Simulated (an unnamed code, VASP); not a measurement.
GaN: VASP beside the unnamed code

POSCAR

```
GaN
1.0
    0.0000000000      2.2535006075      2.2535006075
    2.2535006075      0.0000000000      2.2535006075
    2.2535006075      2.2535006075      0.0000000000
Ga N
1 1
Direct
    0.0000000000      0.0000000000      0.0000000000
    0.2500000000      0.2500000000      0.2500000000
```

Contents of INCAR.step1:

```
SYSTEM = GaN
PREC = Accurate
ENCUT = 600
EDIFF = 1E-5
ISMEAR = -1
SIGMA = 0.05
LREAL = .False.
LASPH = .True.
NELM = 60
ALGO = Normal
LWAVE = .True.
LCHARG = .False.
GGA = PE
NBANDS = 16
```

The input INCAR.step2:

```
SYSTEM = GaN
PREC = Accurate
ENCUT = 600
EDIFF = 1E-6
ISMEAR = -1
SIGMA = 0.05
LREAL = .False.
LASPH = .True.
NELM = 60
ALGO = Normal
ISIF = 3
LWAVE = .False.
LCHARG = .False.
GGA = PS
LHFCALC = .True.
AEXX = 0.25
HFSCREEN = 0.207
PRECFOCK = Normal
IBRION = 2
NSW = 60
EDIFFG = -0.01
ISTART = 1
```

File KPOINTS:

```
Automatic mesh
0
Gamma
  5 5 5
  0 0 0
```

input.yaml

```yaml
crystal:
  lattice:
    - [0.0, 2.2535006075, 2.2535006075]
    - [2.2535006075, 0.0, 2.2535006075]
    - [2.2535006075, 2.2535006075, 0.0]
  atoms:
    - { symbol: Ga, position: [0.0, 0.0, 0.0] }
    - { symbol: "N", position: [0.25, 0.25, 0.25] }
hamiltonian:
  xc:
    exchange: hjs_pbesol
    correlation: pbesol
    exx: { coeff: 0.25, omega: 0.207 }
  pseudopotentials: { kind: paw }
kpoints:
  mp_grid: { grid: [5, 5, 5] }
scf:
  occupations: { method: fermi_dirac, width: 0.05 }
output:
  forces: true
  stress: true
  write_density: true
  write_potential: true
  elf: true
  volumetric_format: npy
relax:
  f_tol: 0.01
  max_steps: 40
  cell: { stress_tol: 0.05 }
```

Alike in both runs: task relaxation of cell and atoms; functional PBEsol-based screened hybrid with a share of 0.25 of exact exchange and HFSCREEN = 0.207; k mesh 5 × 5 × 5; occupations fermi-dirac, width 0.05 eV; no spin polarisation.

|  | VASP | unnamed code |
| --- | --- | --- |
| version | VASP 6.6.1 | unnamed code |
| potentials or method | VASP PAW PBE potentials, release 64 (Ga_d, N) | unnamed-code PAW |
| plane-wave cutoff (eV) | 600 | 420 |
| valence electrons in the cell | 18 | 18 |

The unnamed code gave:

| Item | Value |
| --- | --- |
| gap on the k mesh at the Fermi level, each at its own relaxed structure (eV) | 3.12 |
| relaxed volume (Å³/atom) | 11.13 |
| relaxed length of the cell vector where the two differ most in proportion (Å) | 3.157 |

Which values does VASP return?

gap on the k mesh at the Fermi level, each at its own relaxed structure (eV): 3.16; relaxed volume (Å³/atom): 11.12; relaxed length of the cell vector where the two differ most in proportion (Å): 3.156.

VASP's potentials were made for PBE, not for PBEsol-based screened hybrid.

The k mesh is coarse, so the values compare programs but aren't converged. Noted on the unnamed code's run: odd divisions of the mesh miss points on the zone boundary, where band edges often lie, so the gap on the mesh can be too wide; the plane-wave basis is chosen anew once the cell has moved, so the energies of steps on either side of that aren't comparable.

How long it took:

- unnamed code: 145 s of wall time on 2 threads of an Intel Xeon at 2.5 GHz (Skylake/Cascade Lake), started by `dft run input.yaml --threads 2 --pin off --max-ram 5632MiB --backend cpu --events-out ev --progress --plain --runs-dir out`.

Each time is that of a single run on a host shared with other jobs, which can slow it. The unnamed code's time covers its whole relaxation, of 7 steps. The unnamed code was a development build. These times show the scale of the cost.
